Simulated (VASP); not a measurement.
# BaTiO3 (Pm-3m) in VASP: single point with PBEsol

Aim: the single point of BaTiO3 with PBEsol.

Program: VASP 6.6.1. These are calculated values, not measurements. Logs are shortened: lines on timing, memory, paths and dates and some standing lists are left out, and cuts for length are marked.

### 1 The cell of the first run

The structure is cubic, space group Pm-3m (No. 221). The conventional cell has a = 3.990 Å, b = 3.990 Å, c = 3.990 Å, α = 90.00°, β = 90.00°, γ = 90.00°. Within 3.7 Å of Ba (site symmetry m-3m) lie 12 O at 2.82 Å and 8 Ti at 3.46 Å. Ti (site symmetry m-3m) has 6 O at 2.00 Å within 2.6 Å. O (site symmetry 4/mmm) has 2 Ti at 2.00 Å within 2.6 Å.

### 2 Single point, PBEsol

Contents of INCAR:

```
PREC = Accurate
ENCUT = 600
EDIFF = 1E-6
ISMEAR = 0
SIGMA = 0.1
LREAL = False
LASPH = True
NELM = 120
ALGO = Normal
ISIF = 2
LWAVE = False
LCHARG = True
GGA = PS
LELF = True
LVHAR = True
NBANDS = 28
GGA_COMPAT = False
```

Contents of KPOINTS:

```
regular mesh
0
Gamma
  4 4 4
```

Contents of POSCAR:

```
BaTiO3
1.0
    3.9900000000      0.0000000000      0.0000000000
    0.0000000000      3.9900000000      0.0000000000
    0.0000000000      0.0000000000      3.9900000000
Ba Ti O
1 1 3
Direct
    0.0000000000      0.0000000000      0.0000000000
    0.5000000000      0.5000000000      0.5000000000
    0.5000000000      0.5000000000      0.0000000000
    0.0000000000      0.5000000000      0.5000000000
    0.5000000000      0.0000000000      0.5000000000
```

Potentials or basis: VASP PAW PBE potentials, release 64 (Ba_sv, Ti_sv, O).

Run with:

```
> cat potpaw_PBE.64/Ba_sv/POTCAR potpaw_PBE.64/Ti_sv/POTCAR potpaw_PBE.64/O/POTCAR > POTCAR
> mpirun -np 1 vasp_std > vasp.out
```

OUTCAR:

```text
PREC = Accurate
   ENCUT = 600
   EDIFF = 1E-6
   ISMEAR = 0
   LREAL = False
   LASPH = True
   NELM = 120
   ISIF = 2
   GGA = PS

 ion  position               nearest neighbor table
   1  0.000  0.000  0.000-   3 2.82   4 2.82   5 2.82   4 2.82   5 2.82   3 2.82   4 2.82   4 2.82
                             3 2.82   5 2.82   5 2.82   3 2.82   2 3.46   2 3.46   2 3.46   2 3.46
   2  0.500  0.500  0.500-   3 2.00   4 2.00   5 2.00   3 2.00   5 2.00   4 2.00   1 3.46   1 3.46
                             1 3.46   1 3.46   1 3.46   1 3.46   1 3.46   1 3.46
   3  0.500  0.500  0.000-   2 2.00   2 2.00   1 2.82   1 2.82   1 2.82   1 2.82
   4  0.000  0.500  0.500-   2 2.00   2 2.00   1 2.82   1 2.82   1 2.82   1 2.82
   5  0.500  0.000  0.500-   2 2.00   2 2.00   1 2.82   1 2.82   1 2.82   1 2.82

  LATTYP: Found a simple cubic cell.
 ALAT       =     3.9900000000

  Lattice vectors:

 A1 = (   3.9900000000,   0.0000000000,   0.0000000000)
 A2 = (   0.0000000000,   3.9900000000,   0.0000000000)
 A3 = (   0.0000000000,   0.0000000000,   3.9900000000)

Analysis of symmetry for initial positions (statically):
=====================================================================
 Subroutine PRICEL returns:
 Original cell was already a primitive cell.

 Routine SETGRP: Setting up the symmetry group for a
 simple cubic supercell.

 Subroutine GETGRP returns: Found 48 space group operations
 (whereof 48 operations were pure point group operations)
 out of a pool of 48 trial point group operations.

The static configuration has the point symmetry O_h .

Analysis of symmetry for dynamics (positions and initial velocities):
=====================================================================
 Subroutine PRICEL returns:
 Original cell was already a primitive cell.

 Routine SETGRP: Setting up the symmetry group for a
 simple cubic supercell.

 Subroutine GETGRP returns: Found 48 space group operations
 (whereof 48 operations were pure point group operations)
 out of a pool of 48 trial point group operations.

The dynamic configuration has the point symmetry O_h .

 Subroutine INISYM returns: Found 48 space group operations
 (whereof 48 operations are pure point group operations),
 and found     1 'primitive' translations

----------------------------------------------------------------------------------------

                                     Primitive cell

  volume of cell :      63.5212

  direct lattice vectors                    reciprocal lattice vectors
     3.990000000  0.000000000  0.000000000     0.250626566  0.000000000  0.000000000
     0.000000000  3.990000000  0.000000000     0.000000000  0.250626566  0.000000000
     0.000000000  0.000000000  3.990000000     0.000000000  0.000000000  0.250626566

  length of vectors
     3.990000000  3.990000000  3.990000000     0.250626566  0.250626566  0.250626566

  position of ions in fractional coordinates (direct lattice)
     0.000000000  0.000000000  0.000000000
     0.500000000  0.500000000  0.500000000
     0.500000000  0.500000000  0.000000000
     0.000000000  0.500000000  0.500000000
     0.500000000  0.000000000  0.500000000

  ion indices of the primitive-cell ions
   primitive index   ion index
                 1           1
                 2           2
                 3           3
                 4           4
                 5           5

----------------------------------------------------------------------------------------

 KPOINTS: regular mesh

Automatic generation of k-mesh.
 Grid dimensions read from file:
 generate k-points for:    4    4    4

 Generating k-lattice:

  Cartesian coordinates                     Fractional coordinates (reciprocal lattice)
     0.062656642  0.000000000  0.000000000     0.250000000  0.000000000  0.000000000
     0.000000000  0.062656642  0.000000000     0.000000000  0.250000000  0.000000000
     0.000000000  0.000000000  0.062656642     0.000000000  0.000000000  0.250000000

  Length of vectors
     0.062656642  0.062656642  0.062656642

  Shift w.r.t. Gamma in fractional coordinates (k-lattice)
     0.000000000  0.000000000  0.000000000

 Subroutine IBZKPT returns following result:
 ===========================================

 Found     10 irreducible k-points:

 Following reciprocal coordinates:
            Coordinates               Weight
  0.000000  0.000000  0.000000      1.000000
  0.250000  0.000000  0.000000      6.000000
  0.500000  0.000000  0.000000      3.000000
  0.250000  0.250000  0.000000     12.000000
  0.500000  0.250000  0.000000     12.000000
  0.500000  0.500000  0.000000      3.000000
  0.250000  0.250000  0.250000      8.000000
  0.500000  0.250000  0.250000     12.000000
  0.500000  0.500000  0.250000      6.000000
  0.500000  0.500000  0.500000      1.000000
   k-points           NKPTS =     10   k-points in BZ     NKDIM =     10   number of bands    NBANDS=     28
   number of dos      NEDOS =    301   number of ions     NIONS =      5
   total plane-waves  NPLWV =  32768
   dimension x,y,z NGX =    32 NGY =   32 NGZ =   32
   dimension x,y,z NGXF=    64 NGYF=   64 NGZF=   64
   ions per type =               1   1   3
   NGX,Y,Z   is equivalent  to a cutoff of  13.33, 13.33, 13.33 a.u.
   NGXF,Y,Z  is equivalent  to a cutoff of  26.67, 26.67, 26.67 a.u.
 SYSTEM =  unknown system
   PREC   = accura    normal or accurate (medium, high low for compatibility)
   ISTART =      0    job   : 0-new  1-cont  2-samecut
   ICHARG =      2    charge: 1-file 2-atom 10-const
   ISPIN  =      1    spin polarized calculation?
   LNONCOLLINEAR =      F non collinear calculations
   LSORBIT =      F    spin-orbit coupling
   LASPH  =      T    aspherical Exc in radial PAW
   ENCUT  =  600.0 eV  44.10 Ry    6.64 a.u.   7.97  7.97  7.97*2*pi/ulx,y,z
   NELM   =    120;   NELMIN=  2; NELMDL= -5     # of ELM steps
   EDIFF  = 0.1E-05   stopping-criterion for ELM
   LREAL  =      F    real-space projection
   EDIFFG = 0.1E-04   stopping-criterion for IOM
   NSW    =      0    number of steps for IOM
   IBRION =     -1    ionic relax: 0-MD 1-quasi-New 2-CG
   NFREE  =      0    steps in history (QN), initial steepest desc. (CG)
   ISIF   =      2    stress and relaxation
   ISYM   =      2    0-nonsym 1-usesym 2-fastsym
   POTIM  = 0.5000    time-step for ionic-motion
   TEBEG  =    0.0;   TEEND  =   0.0 temperature during run
   PSTRESS=    0.0 pullay stress
   NELECT =      40.0000    total number of electrons
   NUPDOWN=      -1.0000    fix difference up-down
   EMIN   =  10.00;   EMAX   =-10.00  energy-range for DOS
   EFERMI =   0.00;   METHOD = LEGACY
   ISMEAR =     0;   SIGMA  =   0.10  broadening in eV -4-tet -1-fermi 0-gaus
   EFERMI_NEDOS =   21; number of points for ismear=-14 and -15
   IALGO  =     38    algorithm
   IMIX   =      4    mixing-type and parameters
     AMIX     =   0.40;   BMIX     =  1.00
     AMIX_MAG =   1.60;   BMIX_MAG =  1.00
  volume/ion in A,a.u.               =      12.70        85.73
  Fermi-wavevector in a.u.,A,eV,Ry     =   1.403208  2.651678 26.789757  1.968992
  Thomas-Fermi vector in A             =   2.525892
   LORBIT       =      0    0 simple, 1 ext, 2 COOP (PROOUT), +10 PAW based schemes
   GGA     = PS    functional components
   LHFCALC =     F    Hartree Fock is set to
   AEXX    =    0.0000 exact exchange contribution
   IVDW    =     0    specifies the selected vdW correction
   LEPSILON=     F    determine dielectric tensor
   LRPA    =     F    only Hartree local field effects (RPA)
 non-spin polarized calculation
 Gauss-broadening in eV      SIGMA  =   0.10
  energy-cutoff  :      600.00
  volume of cell :       63.52
 maximum number of plane-waves:      2176
 NGX is ok and might be reduce to    32
   NGX = 15   NGY = 15   NGZ = 15

 number of electron      39.9999990 magnetization

 Free energy of the ion-electron system (eV)
  ---------------------------------------------------
  ext. energy  EPLUGINS =         0.00000000
  ---------------------------------------------------
  free energy    TOTEN  =       -41.96925894 eV

  energy without entropy =      -41.96925894  energy(sigma->0) =      -41.96925894

 E-fermi :   4.3795     XC(G=0): -11.5671

 val. band max:        3.7664912571   @ k =   0.5000   0.5000   0.5000
 cond. band min:       5.4653986997   @ k =   0.0000   0.0000   0.0000
 fundamental gap:      1.6989074427
 Fermi energy:         4.3795373430

 k-point     1 :       0.0000    0.0000    0.0000
  band No.  band energies     occupation
      1     -52.5900      2.00000
      2     -28.9181      2.00000
      3     -28.9181      2.00000
      4     -28.9181      2.00000
      5     -20.9730      2.00000
      6     -13.0712      2.00000
[... 20 lines left out ...]
     27       8.6894      0.00000
     28      11.0543      0.00000

 k-point     2 :       0.2500    0.0000    0.0000
  band No.  band energies     occupation
      1     -52.5894      2.00000
      2     -28.9463      2.00000
      3     -28.9170      2.00000
      4     -28.9170      2.00000
      5     -20.9092      2.00000
      6     -13.1557      2.00000
[... 20 lines left out ...]
     27       9.8418      0.00000
     28      12.1287      0.00000

 k-point     3 :       0.5000    0.0000    0.0000
  band No.  band energies     occupation
      1     -52.5889      2.00000
      2     -28.9742      2.00000
      3     -28.9159      2.00000
      4     -28.9159      2.00000
      5     -20.8434      2.00000
      6     -13.3271      2.00000
[... 20 lines left out ...]
     27      11.3171      0.00000
     28      11.9383      0.00000

 k-point     4 :       0.2500    0.2500    0.0000
  band No.  band energies     occupation
      1     -52.5889      2.00000
      2     -28.9453      2.00000
      3     -28.9443      2.00000
      4     -28.9160      2.00000
      5     -20.8567      2.00000
      6     -13.0477      2.00000
[... 20 lines left out ...]
     27      10.9597      0.00000
     28      12.3316      0.00000

 k-point     5 :       0.5000    0.2500    0.0000
  band No.  band energies     occupation
      1     -52.5883      2.00000
      2     -28.9723      2.00000
      3     -28.9433      2.00000
      4     -28.9149      2.00000
      5     -20.8028      2.00000
      6     -13.0546      2.00000
[... 20 lines left out ...]
     27      12.3642      0.00000
     28      12.4876      0.00000

 k-point     6 :       0.5000    0.5000    0.0000
  band No.  band energies     occupation
      1     -52.5878      2.00000
      2     -28.9705      2.00000
      3     -28.9705      2.00000
      4     -28.9139      2.00000
      5     -20.7613      2.00000
      6     -12.7137      2.00000
[... 20 lines left out ...]
     27      11.9728      0.00000
     28      13.6874      0.00000

 k-point     7 :       0.2500    0.2500    0.2500
  band No.  band energies     occupation
      1     -52.5883      2.00000
      2     -28.9442      2.00000
      3     -28.9431      2.00000
      4     -28.9431      2.00000
      5     -20.8112      2.00000
      6     -12.8668      2.00000
[... 20 lines left out ...]
     27      11.1786      0.00000
     28      11.8797      0.00000

 k-point     8 :       0.5000    0.2500    0.2500
  band No.  band energies     occupation
      1     -52.5878      2.00000
      2     -28.9707      2.00000
      3     -28.9423      2.00000
      4     -28.9419      2.00000
      5     -20.7647      2.00000
      6     -12.7794      2.00000
[... 20 lines left out ...]
     27      12.0364      0.00000
     28      12.0580      0.00000

 k-point     9 :       0.5000    0.5000    0.2500
  band No.  band energies     occupation
      1     -52.5872      2.00000
      2     -28.9691      2.00000
      3     -28.9691      2.00000
      4     -28.9409      2.00000
      5     -20.7259      2.00000
      6     -12.4328      2.00000
[... 20 lines left out ...]
     27      11.8107      0.00000
     28      11.8107      0.00000

 k-point    10 :       0.5000    0.5000    0.5000
  band No.  band energies     occupation
      1     -52.5867      2.00000
      2     -28.9677      2.00000
      3     -28.9677      2.00000
      4     -28.9677      2.00000
      5     -20.6898      2.00000
      6     -12.1288      2.00000
[... 20 lines left out ...]
     27      11.5726      0.00000
     28      11.5726      0.00000

------------------------ aborting loop because EDIFF is reached ----------------------------------------

  FORCE on cell =-STRESS in cart. coord.  units (eV):
  Direction    XX          YY          ZZ          XY          YZ          ZX
  --------------------------------------------------------------------------------------
  -------------------------------------------------------------------------------------
  Total       -0.3237089     -0.3237089     -0.3237089     -0.0000000     -0.0000000      0.0000000
  in kB       -8.1648182     -8.1648182     -8.1648182     -0.0000000     -0.0000000      0.0000000
  external PRESSURE =      -8.1648182 kB  Pullay stress =       0.0000000 kB

 VOLUME and BASIS-vectors are now :
 -----------------------------------------------------------------------------
  energy-cutoff  :      600.00
  volume of cell :       63.52
      direct lattice vectors                 reciprocal lattice vectors
     3.990000000  0.000000000  0.000000000     0.250626566  0.000000000  0.000000000
     0.000000000  3.990000000  0.000000000     0.000000000  0.250626566  0.000000000
     0.000000000  0.000000000  3.990000000     0.000000000  0.000000000  0.250626566

 POSITION                                       TOTAL-FORCE (eV/Angst)
 -----------------------------------------------------------------------------------
      0.00000      0.00000      0.00000         0.000000      0.000000      0.000000
      1.99500      1.99500      1.99500         0.000000      0.000000      0.000000
      1.99500      1.99500      0.00000         0.000000      0.000000      0.000000
      0.00000      1.99500      1.99500         0.000000      0.000000      0.000000
      1.99500      0.00000      1.99500         0.000000      0.000000      0.000000
 -----------------------------------------------------------------------------------
    total drift:                                0.000000     -0.000000     -0.000000

  FREE ENERGIE OF THE ION-ELECTRON SYSTEM (eV)
  ---------------------------------------------------
  free  energy   TOTEN  =       -41.9692589364 eV

  energy  without entropy=      -41.9692589364  energy(sigma->0) =      -41.96925894
```

Wall time 16 s (1 thread of Intel Xeon 8481C, shared host); peak memory 0.19 GiB.

Results:

```
Free energy            : -41.9693 eV
Pressure               : -0.8 GPa
Band gap on the k mesh : 1.70 eV (least direct gap 1.83 eV)
```

Caveat: the PAW data sets were made with another functional, which shifts forces and pressure a little; spin-orbit coupling is left out, which moves the levels of the heavy elements. A k mesh can miss the band edges.
